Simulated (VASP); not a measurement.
# ZrB (Fm-3m) in VASP: a series of runs

Runs on ZrB. Level: PBE. Tasks: single point.

Program: VASP 6.6.1. These are calculated values, not measurements. Logs are shortened: lines on timing, memory, paths and dates and some standing lists are left out, and cuts for length are marked.

### Step 1. The cell of the first run

The structure is cubic, space group Fm-3m (No. 225). The conventional cell has a = 4.905 Å, b = 4.905 Å, c = 4.905 Å, α = 90.00°, β = 90.00°, γ = 90.00°. Within 3.2 Å of Zr (site symmetry m-3m) lie 6 B at 2.45 Å. Within 3.2 Å of B (site symmetry m-3m) lie 6 Zr at 2.45 Å.

### Step 2. Single point, PBE

File INCAR:

```
SYSTEM = ZrB
PREC = Accurate ; ENCUT = 500
EDIFF = 1E-6 ; ISMEAR = -1
SIGMA = 0.05 ; LREAL = .FALSE.
LASPH = .TRUE. ; NELM = 120
ALGO = Normal ; ISIF = 2
LWAVE = .FALSE. ; LCHARG = .FALSE.
GGA = PE ; NBANDS = 14
GGA_COMPAT = .FALSE.
```

File KPOINTS:

```
regular mesh
0
G
  8 8 8
  0 0 0
```

File POSCAR:

```
ZrB
1.0
    0.0000000000      2.4524568752      2.4524568752
    2.4524568752      0.0000000000      2.4524568752
    2.4524568752      2.4524568752      0.0000000000
Zr B
1 1
Direct
    0.0000000000      0.0000000000      0.0000000000
    0.5000000000      0.5000000000      0.5000000000
```

Potentials or basis: VASP PAW PBE potentials, release 64 (Zr_sv, B).

Launch:

```
$ cat potpaw_PBE.64/Zr_sv/POTCAR potpaw_PBE.64/B/POTCAR > POTCAR
$ mpirun -np 1 vasp_std > vasp.out
```

OUTCAR:

```text
SYSTEM = ZrB
   PREC = Accurate
   ENCUT = 500
   EDIFF = 1E-6
   ISMEAR = -1
   LREAL = .FALSE.
   LASPH = .TRUE.
   NELM = 120
   ISIF = 2
   GGA = PE

 ion  position               nearest neighbor table
   1  0.000  0.000  0.000-   2 2.45   2 2.45   2 2.45   2 2.45   2 2.45   2 2.45
   2  0.500  0.500  0.500-   1 2.45   1 2.45   1 2.45   1 2.45   1 2.45   1 2.45

  LATTYP: Found a face centered cubic cell.
 ALAT       =     4.9049137504

  Lattice vectors:

 A1 = (   0.0000000000,   2.4524568752,   2.4524568752)
 A2 = (   2.4524568752,   0.0000000000,   2.4524568752)
 A3 = (   2.4524568752,   2.4524568752,   0.0000000000)

Analysis of symmetry for initial positions (statically):
=====================================================================
 Subroutine PRICEL returns:
 Original cell was already a primitive cell.

 Routine SETGRP: Setting up the symmetry group for a
 face centered cubic supercell.

 Subroutine GETGRP returns: Found 48 space group operations
 (whereof 48 operations were pure point group operations)
 out of a pool of 48 trial point group operations.

The static configuration has the point symmetry O_h .

Analysis of symmetry for dynamics (positions and initial velocities):
=====================================================================
 Subroutine PRICEL returns:
 Original cell was already a primitive cell.

 Routine SETGRP: Setting up the symmetry group for a
 face centered cubic supercell.

 Subroutine GETGRP returns: Found 48 space group operations
 (whereof 48 operations were pure point group operations)
 out of a pool of 48 trial point group operations.

The dynamic configuration has the point symmetry O_h .

 Subroutine INISYM returns: Found 48 space group operations
 (whereof 48 operations are pure point group operations),
 and found     1 'primitive' translations

----------------------------------------------------------------------------------------

                                     Primitive cell

  volume of cell :      29.5008

  direct lattice vectors                    reciprocal lattice vectors
     0.000000000  2.452456875  2.452456875    -0.203877183  0.203877183  0.203877183
     2.452456875  0.000000000  2.452456875     0.203877183 -0.203877183  0.203877183
     2.452456875  2.452456875  0.000000000     0.203877183  0.203877183 -0.203877183

  length of vectors
     3.468297774  3.468297774  3.468297774     0.353125640  0.353125640  0.353125640

  position of ions in fractional coordinates (direct lattice)
     0.000000000  0.000000000  0.000000000
     0.500000000  0.500000000  0.500000000

  ion indices of the primitive-cell ions
   primitive index   ion index
                 1           1
                 2           2

----------------------------------------------------------------------------------------

 KPOINTS: regular mesh

Automatic generation of k-mesh.
 Grid dimensions read from file:
 generate k-points for:    8    8    8

 Generating k-lattice:

  Cartesian coordinates                     Fractional coordinates (reciprocal lattice)
    -0.025484648  0.025484648  0.025484648     0.125000000  0.000000000  0.000000000
     0.025484648 -0.025484648  0.025484648     0.000000000  0.125000000  0.000000000
     0.025484648  0.025484648 -0.025484648     0.000000000  0.000000000  0.125000000

  Length of vectors
     0.044140705  0.044140705  0.044140705

  Shift w.r.t. Gamma in fractional coordinates (k-lattice)
     0.000000000  0.000000000  0.000000000

 Subroutine IBZKPT returns following result:
 ===========================================

 Found     29 irreducible k-points:

 Following reciprocal coordinates:
            Coordinates               Weight
  0.000000  0.000000  0.000000      1.000000
  0.125000  0.000000  0.000000      8.000000
  0.250000  0.000000  0.000000      8.000000
  0.375000  0.000000  0.000000      8.000000
  0.500000  0.000000  0.000000      4.000000
  0.125000  0.125000  0.000000      6.000000
[... 16 lines left out ...]
  0.500000  0.250000  0.125000     48.000000
 -0.375000  0.250000  0.125000     24.000000
 [... further k-points ...]
   k-points           NKPTS =     29   k-points in BZ     NKDIM =     29   number of bands    NBANDS=     14
   number of dos      NEDOS =    301   number of ions     NIONS =      2
   total plane-waves  NPLWV =  21952
   dimension x,y,z NGX =    28 NGY =   28 NGZ =   28
   dimension x,y,z NGXF=    56 NGYF=   56 NGZF=   56
   ions per type =               1   1
   NGX,Y,Z   is equivalent  to a cutoff of  13.42, 13.42, 13.42 a.u.
   NGXF,Y,Z  is equivalent  to a cutoff of  26.84, 26.84, 26.84 a.u.
 SYSTEM =  ZrB
   PREC   = accura    normal or accurate (medium, high low for compatibility)
   ISTART =      0    job   : 0-new  1-cont  2-samecut
   ICHARG =      2    charge: 1-file 2-atom 10-const
   ISPIN  =      1    spin polarized calculation?
   LNONCOLLINEAR =      F non collinear calculations
   LSORBIT =      F    spin-orbit coupling
   LASPH  =      T    aspherical Exc in radial PAW
   ENCUT  =  500.0 eV  36.75 Ry    6.06 a.u.   6.32  6.32  6.32*2*pi/ulx,y,z
   NELM   =    120;   NELMIN=  2; NELMDL= -5     # of ELM steps
   EDIFF  = 0.1E-05   stopping-criterion for ELM
   LREAL  =      F    real-space projection
   EDIFFG = 0.1E-04   stopping-criterion for IOM
   NSW    =      0    number of steps for IOM
   IBRION =     -1    ionic relax: 0-MD 1-quasi-New 2-CG
   NFREE  =      0    steps in history (QN), initial steepest desc. (CG)
   ISIF   =      2    stress and relaxation
   ISYM   =      2    0-nonsym 1-usesym 2-fastsym
   POTIM  = 0.5000    time-step for ionic-motion
   TEBEG  =    0.0;   TEEND  =   0.0 temperature during run
   PSTRESS=    0.0 pullay stress
   NELECT =      15.0000    total number of electrons
   NUPDOWN=      -1.0000    fix difference up-down
   EMIN   =  10.00;   EMAX   =-10.00  energy-range for DOS
   EFERMI =   0.00;   METHOD = LEGACY
   ISMEAR =    -1;   SIGMA  =   0.05  broadening in eV -4-tet -1-fermi 0-gaus
   EFERMI_NEDOS =   21; number of points for ismear=-14 and -15
   IALGO  =     38    algorithm
   IMIX   =      4    mixing-type and parameters
     AMIX     =   0.40;   BMIX     =  1.00
     AMIX_MAG =   1.60;   BMIX_MAG =  1.00
  volume/ion in A,a.u.               =      14.75        99.54
  Fermi-wavevector in a.u.,A,eV,Ry     =   1.306654  2.469218 23.229828  1.707344
  Thomas-Fermi vector in A             =   2.437441
   LORBIT       =      0    0 simple, 1 ext, 2 COOP (PROOUT), +10 PAW based schemes
   GGA     = PE    functional components
   LHFCALC =     F    Hartree Fock is set to
   AEXX    =    0.0000 exact exchange contribution
   IVDW    =     0    specifies the selected vdW correction
   LEPSILON=     F    determine dielectric tensor
   LRPA    =     F    only Hartree local field effects (RPA)
 non-spin polarized calculation
  energy-cutoff  :      500.00
  volume of cell :       29.50
 maximum number of plane-waves:       763
 NGX is ok and might be reduce to    28
   NGX = 13   NGY = 13   NGZ = 13

 number of electron      15.0000000 magnetization

 Free energy of the ion-electron system (eV)
  ---------------------------------------------------
  ext. energy  EPLUGINS =         0.00000000
  ---------------------------------------------------
  free energy    TOTEN  =       -16.00344089 eV

  energy without entropy =      -15.99260106  energy(sigma->0) =      -15.99802097

 E-fermi :   7.4738     XC(G=0): -11.4719

 val. band max:        7.4167529270   @ k =   0.5000   0.2500   0.0000
 cond. band min:       7.5140339368   @ k =   0.3750   0.2500   0.1250
 fundamental gap:      0.0972810099
 Fermi energy:         7.4737814195

 k-point     1 :       0.0000    0.0000    0.0000
  band No.  band energies     occupation
      1     -40.0402      2.00000
      2     -17.8660      2.00000
      3     -17.8660      2.00000
      4     -17.8660      2.00000
      5      -0.5880      2.00000
      6       9.1907      0.00000
      7       9.1907      0.00000
      8       9.1907      0.00000
      9      10.5831      0.00000
     10      10.5831      0.00000
     11      10.8765      0.00000
     12      10.8765      0.00000
     13      10.8765      0.00000
     14      18.1353      0.00000

 k-point     2 :       0.1250    0.0000    0.0000
  band No.  band energies     occupation
      1     -40.0318      2.00000
      2     -17.9483      2.00000
      3     -17.8744      2.00000
      4     -17.8744      2.00000
      5      -0.2454      2.00000
      6       8.2198      0.00000
      7       8.6627      0.00000
      8       8.6627      0.00000
      9       9.7726      0.00000
     10       9.7726      0.00000
     11      11.2506      0.00000
     12      12.9009      0.00000
     13      12.9009      0.00000
     14      18.8415      0.00000

 k-point     3 :       0.2500    0.0000    0.0000
  band No.  band energies     occupation
      1     -40.0115      2.00000
      2     -18.1417      2.00000
      3     -17.8946      2.00000
      4     -17.8946      2.00000
      5       0.6896      2.00000
      6       6.5901      2.00000
      7       7.3923      1.67235
      8       7.3923      1.67235
      9      10.5446      0.00000
     10      10.5446      0.00000
     11      11.7195      0.00000
     12      15.3056      0.00000
     13      15.3056      0.00000
     14      18.7424      0.00000
[... 324 lines left out ...]
 k-point    23 :       0.5000    0.2500    0.1250
  band No.  band energies     occupation
      1     -39.9798      2.00000
      2     -18.2820      2.00000
      3     -18.0509      2.00000
      4     -17.9533      2.00000
      5       2.1377      2.00000
      6       5.0397      2.00000
      7       6.5461      2.00000
      8       6.9798      1.99990
      9      10.7102      0.00000
     10      12.5135      0.00000
     11      13.2205      0.00000
     12      14.9085      0.00000
     13      17.1473      0.00000
     14      19.0125      0.00000

 k-point    24 :      -0.3750    0.2500    0.1250
  band No.  band energies     occupation
      1     -39.9730      2.00000
      2     -18.3257      2.00000
      3     -18.0655      2.00000
      4     -17.9699      2.00000
      5       2.6132      2.00000
      6       4.6228      2.00000
      7       6.4368      2.00000
      8       6.7911      2.00000
      9      11.7468      0.00000
     10      11.8265      0.00000
     11      13.1675      0.00000
     12      16.4786      0.00000
     13      16.5867      0.00000
     14      18.0463      0.00000

 [... further k-points ...]

------------------------ aborting loop because EDIFF is reached ----------------------------------------

  FORCE on cell =-STRESS in cart. coord.  units (eV):
  Direction    XX          YY          ZZ          XY          YZ          ZX
  --------------------------------------------------------------------------------------
  -------------------------------------------------------------------------------------
  Total        0.0228714      0.0228714      0.0228714     -0.0000000      0.0000000     -0.0000000
  in kB        1.2421382      1.2421382      1.2421382     -0.0000000      0.0000000     -0.0000000
  external PRESSURE =       1.2421382 kB  Pullay stress =       0.0000000 kB

 VOLUME and BASIS-vectors are now :
 -----------------------------------------------------------------------------
  energy-cutoff  :      500.00
  volume of cell :       29.50
      direct lattice vectors                 reciprocal lattice vectors
     0.000000000  2.452456875  2.452456875    -0.203877183  0.203877183  0.203877183
     2.452456875  0.000000000  2.452456875     0.203877183 -0.203877183  0.203877183
     2.452456875  2.452456875  0.000000000     0.203877183  0.203877183 -0.203877183

 POSITION                                       TOTAL-FORCE (eV/Angst)
 -----------------------------------------------------------------------------------
      0.00000      0.00000      0.00000        -0.000000     -0.000000      0.000000
      2.45246      2.45246      2.45246         0.000000      0.000000     -0.000000
 -----------------------------------------------------------------------------------
    total drift:                               -0.000000      0.000000      0.000000

  FREE ENERGIE OF THE ION-ELECTRON SYSTEM (eV)
  ---------------------------------------------------
  free  energy   TOTEN  =       -16.0034408886 eV

  energy  without entropy=      -15.9926010607  energy(sigma->0) =      -15.99802097
```

Wall time 7.7 s (1 thread of Intel Xeon 6975P-C (Granite Rapids), shared host); peak memory 0.15 GiB.

Results:

| Property | Result |
| --- | --- |
| Free energy | -16.0034 eV |
| Pressure | 0.1 GPa |

Levels at points of the mesh, in eV from the Fermi level:
| k point | band 4 | band 5 | band 6 | band 7 | band 8 | band 9 | band 10 | band 11 | band 12 | band 13 |
| --- | --- | --- | --- | --- | --- | --- | --- | --- | --- | --- |
| (0.00, 0.00, 0.00) | -25.34 | -8.06 | 1.72 | 1.72 | 1.72 | 3.11 | 3.11 | 3.40 | 3.40 | 3.40 |
| (0.50, 0.00, 0.00) | -25.40 | -4.21 | -3.82 | -1.18 | -1.18 | 4.78 | 4.78 | 6.05 | 7.46 | 11.26 |
| (0.50, 0.50, 0.00) | -25.53 | -6.12 | -0.82 | -0.80 | 2.02 | 2.02 | 4.52 | 5.69 | 5.69 | 8.54 |

(Part 1 of 2 ends here.)
